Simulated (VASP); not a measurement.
# CdTe in VASP: further runs

CdTe is run at these levels: HSE06; tasks: single point.

Program: VASP 6.6.1. These are calculated values, not measurements. Logs are shortened: lines on timing, memory, paths and dates and some standing lists are left out, and cuts for length are marked.

**1. The cell of the first run**

It takes space group F-43m (No. 216, cubic). The conventional cell has a = 6.691 Å, b = 6.691 Å, c = 6.691 Å, α = 90.00°, β = 90.00°, γ = 90.00°. Within 3.8 Å of Cd (site symmetry -43m) lie 4 Te at 2.90 Å. Te (site symmetry -43m) has 4 Cd at 2.90 Å within 3.8 Å.

**2. Single point, HSE06 (strain +2.0%)**

The input, POSCAR:

```
CdTe
1.0
    0.0000000000      3.3455542182      3.3455542182
    3.3455542182      0.0000000000      3.3455542182
    3.3455542182      3.3455542182      0.0000000000
Cd Te
1 1
Direct
    0.0000000000      0.0000000000      0.0000000000
    0.2500000000      0.2500000000      0.2500000000
```

The input, INCAR.step1:

```
SYSTEM = CdTe
ALGO = Normal
EDIFF = 1E-5
ENCUT = 520
GGA = PE
ISIF = 2
ISMEAR = 0
LASPH = .True.
LCHARG = .False.
LREAL = .False.
LWAVE = .True.
NBANDS = 16
NELM = 80
PREC = Accurate
SIGMA = 0.01
```

The input, INCAR.step2:

```
SYSTEM = CdTe
ALGO = Normal
EDIFF = 1E-6
ENCUT = 520
GGA = PE
HFSCREEN = 0.2079
ISIF = 2
ISMEAR = 0
ISTART = 1
LASPH = .True.
LCHARG = .False.
LHFCALC = .True.
LREAL = .False.
LWAVE = .False.
NBANDS = 16
NELM = 80
PREC = Accurate
PRECFOCK = Normal
SIGMA = 0.01
```

The input, KPOINTS:

```
k-points
0
Gamma
  4 4 4
  0 0 0
```

Potentials or basis: VASP PAW PBE potentials, release 64 (Cd, Te).

On the command line:

```console
$ cat potpaw_PBE.64/Cd/POTCAR potpaw_PBE.64/Te/POTCAR > POTCAR
$ cp INCAR.step1 INCAR
$ mpirun -np 1 vasp_std > vasp.out
$ cp INCAR.step2 INCAR
$ mpirun -np 1 vasp_std > vasp.out
```

OUTCAR:

```text
SYSTEM = CdTe
   EDIFF = 1E-6
   ENCUT = 520
   GGA = PE
   HFSCREEN = 0.2079
   ISIF = 2
   ISMEAR = 0
   ISTART = 1
   LASPH = .True.
   LHFCALC = .True.
   LREAL = .False.
   NELM = 80
   PREC = Accurate
   PRECFOCK = Normal

 ion  position               nearest neighbor table
   1  0.000  0.000  0.000-   2 2.90   2 2.90   2 2.90   2 2.90
   2  0.250  0.250  0.250-   1 2.90   1 2.90   1 2.90   1 2.90

  LATTYP: Found a face centered cubic cell.
 ALAT       =     6.6911084364

  Lattice vectors:

 A1 = (   0.0000000000,   3.3455542182,   3.3455542182)
 A2 = (   3.3455542182,   0.0000000000,   3.3455542182)
 A3 = (   3.3455542182,   3.3455542182,   0.0000000000)

Analysis of symmetry for initial positions (statically):
=====================================================================
 Subroutine PRICEL returns:
 Original cell was already a primitive cell.

 Routine SETGRP: Setting up the symmetry group for a
 face centered cubic supercell.

 Subroutine GETGRP returns: Found 24 space group operations
 (whereof 24 operations were pure point group operations)
 out of a pool of 48 trial point group operations.

The static configuration has the point symmetry T_d .

Analysis of symmetry for dynamics (positions and initial velocities):
=====================================================================
 Subroutine PRICEL returns:
 Original cell was already a primitive cell.

 Routine SETGRP: Setting up the symmetry group for a
 face centered cubic supercell.

 Subroutine GETGRP returns: Found 24 space group operations
 (whereof 24 operations were pure point group operations)
 out of a pool of 48 trial point group operations.

The dynamic configuration has the point symmetry T_d .

 Subroutine INISYM returns: Found 24 space group operations
 (whereof 24 operations are pure point group operations),
 and found     1 'primitive' translations

----------------------------------------------------------------------------------------

                                     Primitive cell

  volume of cell :      74.8918

  direct lattice vectors                    reciprocal lattice vectors
     0.000000000  3.345554218  3.345554218    -0.149452069  0.149452069  0.149452069
     3.345554218  0.000000000  3.345554218     0.149452069 -0.149452069  0.149452069
     3.345554218  3.345554218  0.000000000     0.149452069  0.149452069 -0.149452069

  length of vectors
     4.731328149  4.731328149  4.731328149     0.258858577  0.258858577  0.258858577
[... 71 lines left out ...]
   ISYM   =      3    0-nonsym 1-usesym 2-fastsym
   POTIM  = 0.5000    time-step for ionic-motion
   TEBEG  =    0.0;   TEEND  =   0.0 temperature during run
   PSTRESS=    0.0 pullay stress
   NELECT =      18.0000    total number of electrons
   NUPDOWN=      -1.0000    fix difference up-down
   EMIN   =  10.00;   EMAX   =-10.00  energy-range for DOS
   EFERMI =   0.00;   METHOD = LEGACY
   ISMEAR =     0;   SIGMA  =   0.01  broadening in eV -4-tet -1-fermi 0-gaus
   EFERMI_NEDOS =   21; number of points for ismear=-14 and -15
   IALGO  =     38    algorithm
   IMIX   =      1    mixing-type and parameters
     AMIX     =   0.40;   BMIX     =  1.00
     AMIX_MAG =   1.60;   BMIX_MAG =  1.00
  volume/ion in A,a.u.               =      37.45       252.70
  Fermi-wavevector in a.u.,A,eV,Ry     =   1.017859  1.923474 14.096137  1.036037
  Thomas-Fermi vector in A             =   2.151284
   LORBIT       =      0    0 simple, 1 ext, 2 COOP (PROOUT), +10 PAW based schemes
   GGA     = PE    functional components
   LHFCALC =     T    Hartree Fock is set to
   PRECFOCK=normal    Normal, Fast or Accurate (Low or Medium for compatibility)
   ENCUT4O =  -1.0   cutoff for four orbital integrals eV
   NKREDX  =     1    reduce k-point grid by
   NKREDY  =     1    reduce k-point grid by
   NKREDZ  =     1    reduce k-point grid by
   AEXX    =    0.2500 exact exchange contribution
   HFSCREEN=    0.2079 screening length (either q_TF or 0.3 A-1)
   HFSCREENC=   0.2079 screening length for correlation (either q_TF or 0.3 A-1)
   ENCUTFOCK=  -1.0 apply spherical cutoff to Coloumb kernel
   IVDW    =     0    specifies the selected vdW correction
   LEPSILON=     F    determine dielectric tensor
   LRPA    =     F    only Hartree local field effects (RPA)
 non-spin polarized calculation
 Gauss-broadening in eV      SIGMA  =   0.01
  energy-cutoff  :      520.00
  volume of cell :       74.89
 maximum number of plane-waves:      2044
  NGX = 28; NGY = 28; NGZ = 28

 number of electron      17.9999998 magnetization

 Free energy of the ion-electron system (eV)
  ---------------------------------------------------
  ext. energy  EPLUGINS =         0.00000000
  ---------------------------------------------------
  free energy    TOTEN  =        -5.97085026 eV

  energy without entropy =       -5.97085026  energy(sigma->0) =       -5.97085026

 E-fermi :   1.1455     XC(G=0):  -6.8315

 val. band max:        1.0405344200   @ k =   0.0000   0.0000   0.0000
 cond. band min:       2.2896879881   @ k =   0.0000   0.0000   0.0000
 fundamental gap:      1.2491535681
 Fermi energy:         1.1454922015

 k-point     1 :       0.0000    0.0000    0.0000
  band No.  band energies     occupation
      1     -10.5545      2.00000
      2      -8.3138      2.00000
      3      -8.3138      2.00000
      4      -8.3138      2.00000
      5      -8.1155      2.00000
      6      -8.1155      2.00000
[... 129 lines left out ...]
      3      -8.2150      2.00000
      4      -8.1371      2.00000
      5      -8.1130      2.00000
      6      -7.5355      2.00000
[... 8 lines left out ...]
     15      12.8658      0.00000
     16      13.0402      0.00000

------------------------ aborting loop because EDIFF is reached ----------------------------------------

  FORCE on cell =-STRESS in cart. coord.  units (eV):
  Direction    XX          YY          ZZ          XY          YZ          ZX
  --------------------------------------------------------------------------------------
  -------------------------------------------------------------------------------------
  Total       -0.8893853     -0.8893853     -0.8893853      0.0000000      0.0000000      0.0000000
  in kB      -19.0268257    -19.0268257    -19.0268257      0.0000000      0.0000000      0.0000000
  external PRESSURE =     -19.0268257 kB  Pullay stress =       0.0000000 kB

 VOLUME and BASIS-vectors are now :
 -----------------------------------------------------------------------------
  energy-cutoff  :      520.00
  volume of cell :       74.89
      direct lattice vectors                 reciprocal lattice vectors
     0.000000000  3.345554218  3.345554218    -0.149452069  0.149452069  0.149452069
     3.345554218  0.000000000  3.345554218     0.149452069 -0.149452069  0.149452069
     3.345554218  3.345554218  0.000000000     0.149452069  0.149452069 -0.149452069

 POSITION                                       TOTAL-FORCE (eV/Angst)
 -----------------------------------------------------------------------------------
      0.00000      0.00000      0.00000         0.000000      0.000000      0.000000
      1.67278      1.67278      1.67278        -0.000000     -0.000000     -0.000000
 -----------------------------------------------------------------------------------
    total drift:                                0.000017      0.000024      0.000013

  FREE ENERGIE OF THE ION-ELECTRON SYSTEM (eV)
  ---------------------------------------------------
  free  energy   TOTEN  =        -5.9708502645 eV

  energy  without entropy=       -5.9708502645  energy(sigma->0) =       -5.97085026
```

OUTCAR.step1:

```text
SYSTEM = CdTe
   EDIFF = 1E-5
   ENCUT = 520
   GGA = PE
   ISIF = 2
   ISMEAR = 0
[... 355 lines left out ...]
      0.00000      0.00000      0.00000         0.000000      0.000000     -0.000000
      1.67278      1.67278      1.67278        -0.000000     -0.000000      0.000000
 -----------------------------------------------------------------------------------
    total drift:                               -0.000000     -0.000000     -0.000000

  FREE ENERGIE OF THE ION-ELECTRON SYSTEM (eV)
  ---------------------------------------------------
  free  energy   TOTEN  =        -4.7511289158 eV

  energy  without entropy=       -4.7511289158  energy(sigma->0) =       -4.75112892
```

Wall time 13 min (1 thread of Intel Xeon Platinum 8259CL at 2.50GHz (Skylake/Cascade Lake), shared host); peak memory 0.32 GiB.

Results:

```
Free energy            : -5.9709 eV
Pressure               : -1.9 GPa
Band gap on the k mesh : 1.25 eV
```

Levels at points of the mesh, in eV from the valence-band top:
| k point | band 7 | band 8 | band 9 | band 10 | band 11 | band 12 |
| --- | --- | --- | --- | --- | --- | --- |
| (0.00, 0.00, 0.00) | 0.00 | 0.00 | 0.00 | 1.25 | 5.51 | 5.51 |
| (0.50, 0.00, 0.00) | -4.18 | -0.69 | -0.69 | 2.50 | 6.06 | 6.06 |
| (0.50, 0.50, 0.00) | -4.13 | -1.68 | -1.68 | 3.45 | 3.46 | 9.42 |

Caveat: the cell differs from its parent crystal (strain +2.0%); the PAW data sets were made with another functional, which shifts forces and pressure a little; spin-orbit coupling is left out, which moves the levels of the heavy elements.

**3. Single point, HSE06 (strain +5.0%)**

The input, POSCAR:

```
CdTe
1.0
    0.0000000000      3.4439528717      3.4439528717
    3.4439528717      0.0000000000      3.4439528717
    3.4439528717      3.4439528717      0.0000000000
Cd Te
1 1
Direct
    0.0000000000      0.0000000000      0.0000000000
    0.2500000000      0.2500000000      0.2500000000
```

The input, INCAR.step1:

```
PREC = Accurate ; ENCUT = 520
EDIFF = 1E-5 ; ISMEAR = 0
SIGMA = 0.01 ; LREAL = False
LASPH = True ; NELM = 80
ALGO = Normal ; ISIF = 2
LWAVE = True ; LCHARG = False
GGA = PE ; NBANDS = 16
```

The input, INCAR.step2:

```
PREC = Accurate ; ENCUT = 520
EDIFF = 1E-6 ; ISMEAR = 0
SIGMA = 0.01 ; LREAL = False
LASPH = True ; NELM = 80
ALGO = Normal ; ISIF = 2
LWAVE = False ; LCHARG = False
GGA = PE ; LHFCALC = True
HFSCREEN = 0.2079 ; PRECFOCK = Normal
ISTART = 1 ; NBANDS = 16
```

The input, KPOINTS:

```
regular mesh
0
Gamma
  4 4 4
```

Potentials or basis: VASP PAW PBE potentials, release 64 (Cd, Te).

On the command line:

```console
$ cat potpaw_PBE.64/Cd/POTCAR potpaw_PBE.64/Te/POTCAR > POTCAR
$ cp INCAR.step1 INCAR
$ mpirun -np 1 vasp_std > vasp.out
$ cp INCAR.step2 INCAR
$ mpirun -np 1 vasp_std > vasp.out
```

OUTCAR:

```text
PREC = Accurate
   ENCUT = 520
   EDIFF = 1E-6
   ISMEAR = 0
   LREAL = False
   LASPH = True
   NELM = 80
   ISIF = 2
   GGA = PE
   LHFCALC = True
   HFSCREEN = 0.2079
   PRECFOCK = Normal
   ISTART = 1

 ion  position               nearest neighbor table
   1  0.000  0.000  0.000-   2 2.98   2 2.98   2 2.98   2 2.98
   2  0.250  0.250  0.250-   1 2.98   1 2.98   1 2.98   1 2.98

  LATTYP: Found a face centered cubic cell.
 ALAT       =     6.8879057434

  Lattice vectors:
[... 328 lines left out ...]

------------------------ aborting loop because EDIFF is reached ----------------------------------------

  FORCE on cell =-STRESS in cart. coord.  units (eV):
  Direction    XX          YY          ZZ          XY          YZ          ZX
  --------------------------------------------------------------------------------------
  -------------------------------------------------------------------------------------
  Total       -2.0543832     -2.0543832     -2.0543832      0.0000000     -0.0000000      0.0000000
  in kB      -40.2893670    -40.2893670    -40.2893670      0.0000000     -0.0000000      0.0000000
  external PRESSURE =     -40.2893670 kB  Pullay stress =       0.0000000 kB

 VOLUME and BASIS-vectors are now :
 -----------------------------------------------------------------------------
  energy-cutoff  :      520.00
  volume of cell :       81.70
      direct lattice vectors                 reciprocal lattice vectors
     0.000000000  3.443952872  3.443952872    -0.145182010  0.145182010  0.145182010
     3.443952872  0.000000000  3.443952872     0.145182010 -0.145182010  0.145182010
     3.443952872  3.443952872  0.000000000     0.145182010  0.145182010 -0.145182010

 POSITION                                       TOTAL-FORCE (eV/Angst)
 -----------------------------------------------------------------------------------
      0.00000      0.00000      0.00000        -0.000000     -0.000000     -0.000000
      1.72198      1.72198      1.72198         0.000000      0.000000      0.000000
 -----------------------------------------------------------------------------------
    total drift:                                0.000003      0.000004     -0.000000

  FREE ENERGIE OF THE ION-ELECTRON SYSTEM (eV)
  ---------------------------------------------------
  free  energy   TOTEN  =        -5.8421491709 eV

  energy  without entropy=       -5.8421491709  energy(sigma->0) =       -5.84214917
```

Wall time 14 min (1 thread of Intel Xeon Platinum 8259CL at 2.50GHz (Skylake/Cascade Lake), shared host); peak memory 0.33 GiB.

What came out:

```
Free energy            : -5.8421 eV
Pressure               : -4.0 GPa
Band gap on the k mesh : 0.97 eV
```

Caveat: the cell differs from its parent crystal (strain +5.0%); the cell stands under tension; the PAW data sets were made with another functional, which shifts forces and pressure a little; spin-orbit coupling is left out, which moves the levels of the heavy elements.

**4. Single point, HSE06 (strain along [111] -1.0%)**

The input, POSCAR:

```
CdTe
1.0
   -0.0218663674      3.2580887484      3.2580887484
    3.2580887484     -0.0218663674      3.2580887484
    3.2580887484      3.2580887484     -0.0218663674
Cd Te
1 1
Direct
   -0.0006879033     -0.0006879033     -0.0006879033
    0.2506879033      0.2506879033      0.2506879033
```

The input, INCAR.step1:

```
PREC     = Accurate       # precision mode
ENCUT    = 520            # plane-wave cutoff, eV
EDIFF    = 1E-5           # SCF threshold, eV
ISMEAR   = 0              # smearing method
SIGMA    = 0.01           # smearing width, eV
LREAL    = F              # projectors in reciprocal space
LASPH    = T              # aspherical terms in the spheres
NELM     = 80             # most SCF steps
ALGO     = Normal         # electronic algorithm
ISIF     = 2              # what is computed and relaxed
LWAVE    = T              # write WAVECAR
LCHARG   = F              # write CHGCAR
NBANDS   = 16             # bands
GGA      = PE             # functional
```

The input, INCAR.step2:

```
PREC     = Accurate       # precision mode
ENCUT    = 520            # plane-wave cutoff, eV
EDIFF    = 1E-6           # SCF threshold, eV
ISMEAR   = 0              # smearing method
SIGMA    = 0.01           # smearing width, eV
LREAL    = F              # projectors in reciprocal space
LASPH    = T              # aspherical terms in the spheres
NELM     = 80             # most SCF steps
ALGO     = Normal         # electronic algorithm
ISIF     = 2              # what is computed and relaxed
LWAVE    = F              # write WAVECAR
LCHARG   = F              # write CHGCAR
GGA      = PE             # functional
LHFCALC  = T              # exact exchange
HFSCREEN = 0.2079         # screening, 1/A
PRECFOCK = Normal       
NBANDS   = 16             # bands
ISTART   = 1
```

KPOINTS is that of step 3.

On the command line:

```console
$ cat potpaw_PBE.64/Cd/POTCAR potpaw_PBE.64/Te/POTCAR > POTCAR
$ cp INCAR.step1 INCAR
$ mpirun -np 1 vasp_std > vasp.out
$ cp INCAR.step2 INCAR
$ mpirun -np 1 vasp_std > vasp.out
```

Wall time 22 min (1 thread of Intel Xeon Platinum 8259CL at 2.50GHz (Skylake/Cascade Lake), shared host); peak memory 0.32 GiB.

It converged, with:

| Quantity | Value |
| --- | --- |
| Free energy | -5.9916 eV |
| Pressure | 0.6 GPa |
| Band gap on the k mesh | 1.44 eV |

Forces in eV/Å, atoms in the order of the input:
```
Cd   0.001  0.001  0.001
Te  -0.001 -0.001 -0.001
```

Stress tensor (GPa, compression positive):
```
0.63 0.13 0.13
0.13 0.63 0.13
0.13 0.13 0.63
```

Levels at points of the mesh, in eV from the valence-band top:
| k point | band 5 | band 6 | band 7 | band 8 | band 9 | band 10 | band 11 | band 12 | band 13 | band 14 |
| --- | --- | --- | --- | --- | --- | --- | --- | --- | --- | --- |
| (0.00, 0.00, 0.00) | -9.31 | -9.31 | -0.05 | -0.05 | 0.00 | 1.44 | 5.42 | 5.42 | 5.51 | 8.43 |
| (0.50, 0.00, 0.00) | -9.30 | -8.89 | -4.62 | -0.83 | -0.79 | 2.58 | 6.03 | 6.05 | 7.93 | 9.60 |
| (0.50, 0.50, 0.00) | -9.28 | -8.71 | -4.50 | -1.97 | -1.91 | 3.28 | 3.45 | 9.78 | 10.20 | 10.20 |
| (0.50, 0.50, 0.50) | -9.30 | -8.87 | -4.59 | -0.85 | -0.85 | 2.49 | 5.98 | 5.98 | 7.90 | 9.65 |

Caveat: the cell differs from its parent crystal (strain along [111] -1.0%); the PAW data sets were made with another functional, which shifts forces and pressure a little; spin-orbit coupling is left out, which moves the levels of the heavy elements.

**5. Overview**

```csv
cell,gap on the mesh (eV),pressure (GPa)
"a = 4.731 Å, angles 60.0°, 2 atoms, atomic positions A",1.25,-1.9
"a = 4.870 Å, angles 60.0°, 2 atoms, atomic positions A",0.97,-4.0
"a = 4.608 Å, angles 60.4°, 2 atoms, atomic positions B",1.44,0.6
```

Alike in all rows: task single point; level HSE06; potentials or basis VASP PAW PBE potentials, release 64 (Cd, Te); no spin polarisation; k mesh 4 × 4 × 4; cutoff (eV) 520; smearing gaussian 0.01 eV.

Caveats: the PAW data sets were made with another functional, which shifts forces and pressure a little; spin-orbit coupling is left out, which moves the levels of the heavy elements; the cell stands under tension (at least some runs).

Absolute energies hang on the potentials; compare differences alone.
